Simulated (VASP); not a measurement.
# EuAg2Sn2 (P1) in VASP: single point with PBE+U

Aim: the single point of EuAg2Sn2 with PBE+U.

Program: VASP 6.6.1. These are calculated values, not measurements. Logs are shortened: lines on timing, memory, paths and dates and some standing lists are left out, and cuts for length are marked.

### 1 The cell of the first run

The typed cell holds 5 atoms: a = 4.452 Å, b = 4.705 Å, c = 6.785 Å, α = 71.05°, β = 70.99°, γ = 91.70°.

### 2 Single point, PBE+U, collinear spin, ferromagnetic start

File INCAR:

```
  PREC = Accurate
  ENCUT = 520
  EDIFF = 1E-7
  ISMEAR = -1
  SIGMA = 0.1
  LREAL = F
  LASPH = T
  NELM = 150
  ALGO = Normal
  ISIF = 2
  LWAVE = F
  LCHARG = F
  ISPIN = 2
  MAGMOM = -0.51 0 0 0 0
  LORBIT = 11
  LMAXMIX = 6
  LDAU = T
  LDAUTYPE = 2
  LDAUL = 3 -1 -1
  LDAUU = 5 0 0
  LDAUJ = 0 0 0
  LDAUPRINT = 1
  GGA = PE
  NBANDS = 46
```

File KPOINTS:

```
Automatic mesh
0
Gamma
  4 4 3
  0.5 0 0
```

File POSCAR:

```
EuAg2Sn2
1.0
   -0.0678360000      4.4510570000     -0.0207130000
    4.7048780000     -0.0678360000      0.0329760000
    2.2771070000      2.2176230000     -5.9941910000
Eu Sn Ag
1 2 2
Direct
    0.0065460000      0.0252280000      0.9975480000
    0.3970190000      0.3725840000      0.2280050000
    0.6166430000      0.6221770000      0.7571920000
    0.7633810000      0.2561330000      0.4997840000
    0.2510790000      0.7475450000      0.5121340000
```

Potentials or basis: VASP PAW PBE potentials, release 64 (Eu, Sn_d, Ag).

Command:

```sh
> cat potpaw_PBE.64/Eu/POTCAR potpaw_PBE.64/Sn_d/POTCAR potpaw_PBE.64/Ag/POTCAR > POTCAR
> mpirun -np 1 vasp_std > vasp.out
```

OUTCAR:

```text
PREC = Accurate
   ENCUT = 520
   EDIFF = 1E-7
   ISMEAR = -1
   LREAL = F
   LASPH = T
   NELM = 150
   ISIF = 2
   ISPIN = 2
   LORBIT = 11
   GGA = PE

 ion  position               nearest neighbor table
   1  0.007  0.025  0.998-   2 3.38   3 3.41   2 3.41   3 3.57   2 3.59   3 3.60   3 3.61
   2  0.397  0.373  0.228-   4 2.74   4 2.78   3 2.83   5 2.86   5 2.95   1 3.38   1 3.41   1 3.59

   3  0.617  0.622  0.757-   5 2.64   5 2.70   4 2.78   2 2.83   4 2.85   1 3.41   1 3.57   1 3.60
                             1 3.61
   4  0.763  0.256  0.500-   2 2.74   2 2.78   3 2.78   3 2.85   5 3.16   5 3.22   5 3.28   5 3.30

   5  0.251  0.748  0.512-   3 2.64   3 2.70   2 2.86   2 2.95   4 3.16   4 3.22   4 3.28   4 3.30

  LATTYP: Found a triclinic cell.
 ALAT       =     9.2483101928
 B/A-ratio  =     0.4813443743
 C/A-ratio  =     1.2976471755
 COS(alpha) =     0.0090924175
 COS(beta)  =     0.6518342584
 COS(gamma) =     0.7203644995

  Lattice vectors:

 A1 = (  -2.2092710000,  -6.6686800000,   6.0149040000)
 A2 = (   0.0678360000,  -4.4510570000,   0.0207130000)
 A3 = (   0.0828280000,  -0.0520250000,  12.0006450000)

Analysis of symmetry for initial positions (statically):
=====================================================================
 Subroutine PRICEL returns:
 Original cell was already a primitive cell.

 Routine SETGRP: Setting up the symmetry group for a
 triclinic supercell.

 Subroutine GETGRP returns: Found  1 space group operations
 (whereof  1 operations were pure point group operations)
 out of a pool of  2 trial point group operations.

The static configuration has the point symmetry C_1 .

Analysis of symmetry for dynamics (positions and initial velocities):
=====================================================================
 Subroutine PRICEL returns:
 Original cell was already a primitive cell.

 Routine SETGRP: Setting up the symmetry group for a
 triclinic supercell.

 Subroutine GETGRP returns: Found  1 space group operations
 (whereof  1 operations were pure point group operations)
 out of a pool of  2 trial point group operations.

The dynamic configuration has the point symmetry C_1 .

Analysis of structural, dynamic, and magnetic symmetry:
=====================================================================
 Subroutine PRICEL returns:
 Original cell was already a primitive cell.

 Routine SETGRP: Setting up the symmetry group for a
 triclinic supercell.

 Subroutine GETGRP returns: Found  1 space group operations
 (whereof  1 operations were pure point group operations)
 out of a pool of  2 trial point group operations.

The overall configuration has the point symmetry C_1 .

 Subroutine INISYM returns: Found  1 space group operations
 (whereof  1 operations are pure point group operations),
 and found     1 'primitive' translations

[... 154 lines left out ...]

spin component  2

  0.9719  0.0009  0.0015  0.0005  0.0001 -0.0003  0.0001
  0.0009  0.9607 -0.0006  0.0019 -0.0001  0.0000  0.0000
  0.0015 -0.0006  0.9757 -0.0002 -0.0002  0.0005 -0.0003
  0.0005  0.0019 -0.0002  0.9745 -0.0002 -0.0010  0.0003
  0.0001 -0.0001 -0.0002 -0.0002  0.9754  0.0001 -0.0019
 -0.0003  0.0000  0.0005 -0.0010  0.0001  0.9747  0.0002
  0.0001  0.0000 -0.0003  0.0003 -0.0019  0.0002  0.9733

 occupancies and eigenvectors

  o =  0.0004  v = -0.3425 -0.0813 -0.4760 -0.2751  0.6144 -0.0803 -0.4358  0.0000  0.0000  0.0000  0.0000  0.0000  0.0000  0.0000      0.0000  0.0000  0.0000  0.0000  0.0000  0.0000  0.0000  0.0000  0.0000  0.0000  0.0000  0.0000  0.0000  0.0000
  o =  0.0004  v =  0.5084  0.0181  0.6173 -0.0795  0.4744 -0.1315 -0.3340  0.0000  0.0000  0.0000  0.0000  0.0000  0.0000  0.0000      0.0000  0.0000  0.0000  0.0000  0.0000  0.0000  0.0000  0.0000  0.0000  0.0000  0.0000  0.0000  0.0000  0.0000
  o =  0.0005  v =  0.0384  0.1296 -0.1230  0.8236  0.3463  0.4094 -0.0271  0.0000  0.0000  0.0000  0.0000  0.0000  0.0000  0.0000      0.0000  0.0000  0.0000  0.0000  0.0000  0.0000  0.0000  0.0000  0.0000  0.0000  0.0000  0.0000  0.0000  0.0000
  o =  0.0006  v = -0.0600 -0.0754  0.1714 -0.4092  0.0151  0.8908 -0.0106  0.0000  0.0000  0.0000  0.0000  0.0000  0.0000  0.0000      0.0000  0.0000  0.0000  0.0000  0.0000  0.0000  0.0000  0.0000  0.0000  0.0000  0.0000  0.0000  0.0000  0.0000
  o =  0.0007  v =  0.2444  0.7849 -0.2220 -0.2572  0.2329  0.0082  0.3930  0.0000  0.0000  0.0000  0.0000  0.0000  0.0000  0.0000      0.0000  0.0000  0.0000  0.0000  0.0000  0.0000  0.0000  0.0000  0.0000  0.0000  0.0000  0.0000  0.0000  0.0000
  o =  0.0008  v =  0.6144 -0.5486 -0.4245 -0.0781  0.1484  0.0422  0.3338  0.0000  0.0000  0.0000  0.0000  0.0000  0.0000  0.0000      0.0000  0.0000  0.0000  0.0000  0.0000  0.0000  0.0000  0.0000  0.0000  0.0000  0.0000  0.0000  0.0000  0.0000
  o =  0.0008  v = -0.4265 -0.2313  0.3441 -0.0020  0.4484 -0.1152  0.6571  0.0000  0.0000  0.0000  0.0000  0.0000  0.0000  0.0000      0.0000  0.0000  0.0000  0.0000  0.0000  0.0000  0.0000  0.0000  0.0000  0.0000  0.0000  0.0000  0.0000  0.0000
  o =  0.9604  v =  0.0000  0.0000  0.0000  0.0000  0.0000  0.0000  0.0000 -0.0737  0.9878  0.0431 -0.1294  0.0102 -0.0130  0.0048      0.0000  0.0000  0.0000  0.0000  0.0000  0.0000  0.0000  0.0000  0.0000  0.0000  0.0000  0.0000  0.0000  0.0000
  o =  0.9713  v =  0.0000  0.0000  0.0000  0.0000  0.0000  0.0000  0.0000  0.8807  0.0645 -0.3207 -0.1476 -0.1607  0.0968 -0.2460      0.0000  0.0000  0.0000  0.0000  0.0000  0.0000  0.0000  0.0000  0.0000  0.0000  0.0000  0.0000  0.0000  0.0000
  o =  0.9722  v =  0.0000  0.0000  0.0000  0.0000  0.0000  0.0000  0.0000  0.2872 -0.0106 -0.0213 -0.1739  0.4586 -0.1088  0.8152      0.0000  0.0000  0.0000  0.0000  0.0000  0.0000  0.0000  0.0000  0.0000  0.0000  0.0000  0.0000  0.0000  0.0000
  o =  0.9738  v =  0.0000  0.0000  0.0000  0.0000  0.0000  0.0000  0.0000 -0.0553 -0.1004  0.0875 -0.6516 -0.1687 -0.7155 -0.1191      0.0000  0.0000  0.0000  0.0000  0.0000  0.0000  0.0000  0.0000  0.0000  0.0000  0.0000  0.0000  0.0000  0.0000
  o =  0.9757  v =  0.0000  0.0000  0.0000  0.0000  0.0000  0.0000  0.0000  0.2779  0.0798  0.3221  0.6289  0.2123 -0.5907 -0.1525      0.0000  0.0000  0.0000  0.0000  0.0000  0.0000  0.0000  0.0000  0.0000  0.0000  0.0000  0.0000  0.0000  0.0000
  o =  0.9764  v =  0.0000  0.0000  0.0000  0.0000  0.0000  0.0000  0.0000  0.2357 -0.0419  0.8839 -0.2020 -0.1514  0.3116  0.0232      0.0000  0.0000  0.0000  0.0000  0.0000  0.0000  0.0000  0.0000  0.0000  0.0000  0.0000  0.0000  0.0000  0.0000
  o =  0.9765  v =  0.0000  0.0000  0.0000  0.0000  0.0000  0.0000  0.0000  0.0271  0.0429 -0.0466  0.2652 -0.8169 -0.1438  0.4868      0.0000  0.0000  0.0000  0.0000  0.0000  0.0000  0.0000  0.0000  0.0000  0.0000  0.0000  0.0000  0.0000  0.0000

 number of electron      67.0000003 magnetization      -7.0453126

 Free energy of the ion-electron system (eV)
  ---------------------------------------------------
  ext. energy  EPLUGINS =         0.00000000
  ---------------------------------------------------
  free energy    TOTEN  =       -25.58436289 eV

  energy without entropy =      -25.52121123  energy(sigma->0) =      -25.55278706

 E-fermi :   6.2265     XC(G=0): -10.4664

 val. band max:        6.2263611022   @ k =   0.1250  -0.0000   0.0000
 cond. band min:       6.2312587824   @ k =   0.1250   0.5000   0.0000
 fundamental gap:      0.0048976802
 Fermi energy:         6.2264549182

 spin component 1

 k-point     1 :       0.1250   -0.0000    0.0000
  band No.  band energies     occupation
      1     -31.0136      1.00000
      2     -15.0271      1.00000
      3     -14.9258      1.00000
      4     -14.9063      1.00000
      5     -14.8402      1.00000
      6     -14.8192      1.00000
[... 1141 lines left out ...]
     44      14.4703      0.00000
     45      14.5174      0.00000
 Fermi energy:         6.2264549182

 spin component 2

 k-point     1 :       0.1250   -0.0000    0.0000
  band No.  band energies     occupation
      1     -34.1628      1.00000
      2     -15.0223      1.00000
      3     -14.9250      1.00000
      4     -14.9051      1.00000
      5     -14.8366      1.00000
      6     -14.8177      1.00000
[... 1141 lines left out ...]
     44      10.8134      0.00000
     45      10.9455      0.00000
 [bands above 45 left out]

------------------------ aborting loop because EDIFF is reached ----------------------------------------

  FORCE on cell =-STRESS in cart. coord.  units (eV):
  Direction    XX          YY          ZZ          XY          YZ          ZX
  --------------------------------------------------------------------------------------
  -------------------------------------------------------------------------------------
  Total       -0.1140653      3.7288341      1.2258469      0.2439796     -0.2014214     -0.4194088
  in kB       -1.4547981     47.5578649     15.6345553      3.1117370     -2.5689451     -5.3491753
  external PRESSURE =      20.5792073 kB  Pullay stress =       0.0000000 kB

 VOLUME and BASIS-vectors are now :
 -----------------------------------------------------------------------------
  energy-cutoff  :      520.00
  volume of cell :      125.62
      direct lattice vectors                 reciprocal lattice vectors
    -0.067836000  4.451057000 -0.020713000     0.002654766  0.225098423  0.084286374
     4.704878000 -0.067836000  0.032976000     0.212023550  0.003612363  0.081881136
     2.277107000  2.217623000 -5.994191000     0.001157237 -0.000757958 -0.166668982

 POSITION                                       TOTAL-FORCE (eV/Angst)
 -----------------------------------------------------------------------------------
      2.38977      2.23961     -5.97880        -0.422838     -0.073981      0.013683
      2.24522      2.24751     -1.36264         0.382074      0.062701     -0.159437
      4.60964      4.38167     -4.53101         0.260966      0.341953     -0.499691
      2.29135      4.48881     -3.00317        -0.112991     -0.066126     -0.058879
      4.66626      2.20258     -3.05038        -0.107211     -0.264547      0.704324
 -----------------------------------------------------------------------------------
    total drift:                               -0.000453     -0.000038     -0.001022

  FREE ENERGIE OF THE ION-ELECTRON SYSTEM (eV)
  ---------------------------------------------------
  free  energy   TOTEN  =       -25.5843628918 eV

  energy  without entropy=      -25.5212112311  energy(sigma->0) =      -25.55278706

 total charge

# of ion       s       p       d       f       tot
--------------------------------------------------
    1        2.027   5.763   0.250   6.803  14.843
    2        1.159   1.204   9.976   0.000  12.339
    3        1.152   1.242   9.989   0.000  12.383
    4        0.432   0.330   9.127   0.000   9.889
    5        0.437   0.337   9.130   0.000   9.904
--------------------------------------------------
tot          5.207   8.875  38.472   6.803  59.358

 magnetization (x)

# of ion       s       p       d       f       tot
--------------------------------------------------
    1        0.015   0.118  -0.055  -6.795  -6.718
    2        0.005   0.007  -0.002   0.000   0.011
    3        0.005   0.010  -0.001   0.000   0.014
    4        0.004   0.002   0.001   0.000   0.008
    5        0.005   0.003   0.001   0.000   0.008
--------------------------------------------------
tot          0.034   0.140  -0.057  -6.795  -6.677
```

It took 7.6 min on 1 thread of Intel Xeon Platinum 8259CL at 2.50GHz (Skylake/Cascade Lake), shared host; peak memory 0.43 GiB.

What came out:

| Property | Result |
| --- | --- |
| Free energy | -25.5844 eV |
| Pressure | 2.1 GPa |
| Largest force | 0.760 eV/Å |
| Net moment | -7.05 μB per cell |
| Site moments | Eu -6.72; Sn +0.01; Ag +0.01 μB |
| Valence electrons inside the program's atomic spheres | Eu 14.84; Sn 12.34, 12.38; Ag 9.89, 9.90 |

Forces in eV/Å, atoms in the order of the input:
```
Eu  -0.423 -0.074  0.014
Sn   0.382  0.063 -0.159
Sn   0.261  0.342 -0.500
Ag  -0.113 -0.066 -0.059
Ag  -0.107 -0.265  0.704
```

Stress tensor (GPa, compression positive):
```
-0.15  0.31 -0.53
 0.31  4.76 -0.26
-0.53 -0.26  1.56
```

Eigenvalues of the final occupation matrices:
```tsv
site	spin	trace	eigenvalues
site 1 f	1	0.00	0.00 0.00 0.00 0.00 0.00 0.00 0.00
site 1 f	2	6.81	0.96 0.97 0.97 0.97 0.98 0.98 0.98
```

Caveat: the k points lie up to 0.38 Å⁻¹ apart; spin-orbit coupling is left out, which moves the levels of the heavy elements. The state reached can hang on the start; a lower one may exist.
